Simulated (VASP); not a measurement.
A run of VASP 6.6.1:

The input INCAR:

```
SYSTEM = TlCl
PREC     = Accurate       ! precision mode
ENCUT    = 500            ! plane-wave cutoff, eV
EDIFF    = 1E-6           ! SCF threshold, eV
ISMEAR   = -1             ! smearing method
SIGMA    = 0.05           ! smearing width, eV
LREAL    = .FALSE.        ! projectors in reciprocal space
LASPH    = .TRUE.         ! aspherical terms in the spheres
NELM     = 120            ! most SCF steps
ALGO     = Normal         ! electronic algorithm
ISIF     = 2              ! what is computed and relaxed
LWAVE    = .FALSE.        ! write WAVECAR
LCHARG   = .FALSE.        ! write CHGCAR
GGA      = PS             ! functional
NBANDS   = 17             ! bands
GGA_COMPAT= .FALSE.
```

File KPOINTS:

```
Automatic mesh
0
G
  7 7 7
  0 0 0
```

File POSCAR:

```
TlCl
1.0
    3.7690530765      0.0000000000      0.0000000000
    0.0000000000      3.7690530765      0.0000000000
    0.0000000000      0.0000000000      3.7690530765
Tl Cl
1 1
Direct
    0.0000000000      0.0000000000      0.0000000000
    0.5000000000      0.5000000000      0.5000000000
```

Potentials or basis: VASP PAW PBE potentials, release 64 (Tl_d, Cl).

Command:

```sh
$ cat potpaw_PBE.64/Tl_d/POTCAR potpaw_PBE.64/Cl/POTCAR > POTCAR
$ mpirun -np 1 vasp_std > vasp.out
```

Hardware: 1 thread of Intel(R) Xeon(R) 6975P-C (Granite Rapids) (shared host).

Question: Estimate the wall time of this run.

Answer: Wall time 6.8 s on 1 thread of Intel(R) Xeon(R) 6975P-C (Granite Rapids), with other jobs on the host, peak memory 0.16 GiB. Counts: scf iterations 12, k points 20.
